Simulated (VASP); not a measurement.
Set up this calculation in VASP 6.6.1, as the native input.

```
Task                   : single point
Functional             : PBEsol
Potentials or basis    : VASP PAW PBE potentials, release 64 (Al, Cu)
Cutoff                 : 520 eV
k mesh                 : 12 × 12 × 12
Occupations            : gaussian, width 0.1 eV
Spin                   : no spin polarisation
Dipole correction      : no
Further INCAR settings : ALGO = Normal; EDIFF = 1e-07; NBANDS = 18
```

The structure of Al3Cu lies in POSCAR:

```
Al3Cu
1.0
    3.7299802366      0.0000000000      0.0000000000
    0.0000000000      3.7299802366      0.0000000000
    0.0000000000      0.0000000000      3.7299802366
Al Cu
3 1
Direct
    0.0000000000      0.5000000000      0.5000000000
    0.5000000000      0.0000000000      0.5000000000
    0.5000000000      0.5000000000      0.0000000000
    0.0000000000      0.0000000000      0.0000000000
```

These files were run (other wordings do the same):

INCAR

```
PREC = Accurate
ENCUT = 520
EDIFF = 1E-7
ISMEAR = 0
SIGMA = 0.1
LREAL = False
LASPH = True
NELM = 60
ALGO = Normal
ISIF = 2
LWAVE = False
LCHARG = False
GGA = PS
NBANDS = 18
```

KPOINTS

```
Automatic mesh
0
Gamma
  12 12 12
```

Potentials or basis: VASP PAW PBE potentials, release 64 (Al, Cu).

Command:

```console
$ cat potpaw_PBE.64/Al/POTCAR potpaw_PBE.64/Cu/POTCAR > POTCAR
$ mpirun -np 1 vasp_std > vasp.out
```

Results of the run:

```json
{
 "Pressure": "17.3 GPa",
 "Band gap on the k mesh": "zero (bands 10 and 11 overlap by 4.00 eV)"
}
```

Caveat: the cell stands under pressure; the PAW data sets were made with another functional, which shifts forces and pressure a little.

It took 65 s on 1 thread of Intel(R) Xeon(R) Platinum 8375C CPU @ 2.90GHz (Ice Lake), with other jobs on the host, peak memory 0.2 GiB.
